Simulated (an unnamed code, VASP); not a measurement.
One calculation of Mo, two programs

File INCAR:

```
PREC     = Accurate       # precision mode
ENCUT    = 520            # plane-wave cutoff, eV
EDIFF    = 1E-6           # SCF threshold, eV
ISMEAR   = 0              # smearing method
SIGMA    = 0.6            # smearing width, eV
LREAL    = F              # projectors in reciprocal space
LASPH    = T              # aspherical terms in the spheres
NELM     = 60             # most SCF steps
ALGO     = Normal         # electronic algorithm
ISIF     = 2              # what is computed and relaxed
LWAVE    = F              # write WAVECAR
LCHARG   = F              # write CHGCAR
NBANDS   = 13             # bands
```

The input KPOINTS:

```
Automatic mesh
0
Gamma
  14 14 14
```

Contents of POSCAR:

```
Mo
1.0
   -1.5565618036      1.5565618036      1.5565618036
    1.5565618036     -1.5565618036      1.5565618036
    1.5565618036      1.5565618036     -1.5565618036
Mo
1
Direct
    0.0000000000      0.0000000000      0.0000000000
```

Input for the unnamed code:

```yaml
crystal:
  lattice:
    - [-1.5565618036, 1.5565618036, 1.5565618036]
    - [1.5565618036, -1.5565618036, 1.5565618036]
    - [1.5565618036, 1.5565618036, -1.5565618036]
  atoms:
    - { symbol: Mo, position: [0.0, 0.0, 0.0] }
hamiltonian:
  xc: lda
  pseudopotentials:
    kind: paw
    paw:
      Mo: "pseudopotentials/Mo.paw"
basis:
  ecutwfc: 420
  fft_grid_basis: typed
kpoints:
  mp_grid: { grid: [14, 14, 14], shift: [0, 0, 0] }
magnetization:
  spin_polarized: false
scf:
  occupations: { method: gaussian, width: 0.6 }
  lower_state_search: "off"
output:
  stress: true
```

Alike in both runs: task single point; functional LDA; k mesh 14 × 14 × 14; occupations gaussian, width 0.6 eV; no spin polarisation.

```csv
,VASP,unnamed code
version,VASP 6.6.1,unnamed code
potentials or method,"VASP PAW LDA potentials, release 64 (Mo_sv), cutoff 520 eV","plane waves (420 eV) with PAW, scalar-relativistic"
valence electrons in the cell,14,14
```

|  | VASP | unnamed code | unnamed code less VASP |
| --- | --- | --- | --- |
| pressure (GPa) | 1.2 | 0.0 | -1.20 |

LDA's correlation is that of Perdew and Zunger in VASP and of Perdew and Wang (1992) in the unnamed code.

Cost of the runs:

|  | unnamed code | VASP |
| --- | --- | --- |
| wall time | 0.7 s | not given |
| run on | 2 threads | 1 core |
| processor | Arm Neoverse V1 | AMD EPYC 7R13 |
| launch command | `dft run input.yaml --threads 2 --pin off --max-ram 5120MiB --backend cpu --events-out ev --progress --plain --runs-dir out` | `mpirun -np 1 vasp_std > vasp.out` |

Each time is that of a single run on a shared host, so it is rough. A time includes anything else that the run computed. The unnamed code was a development build.
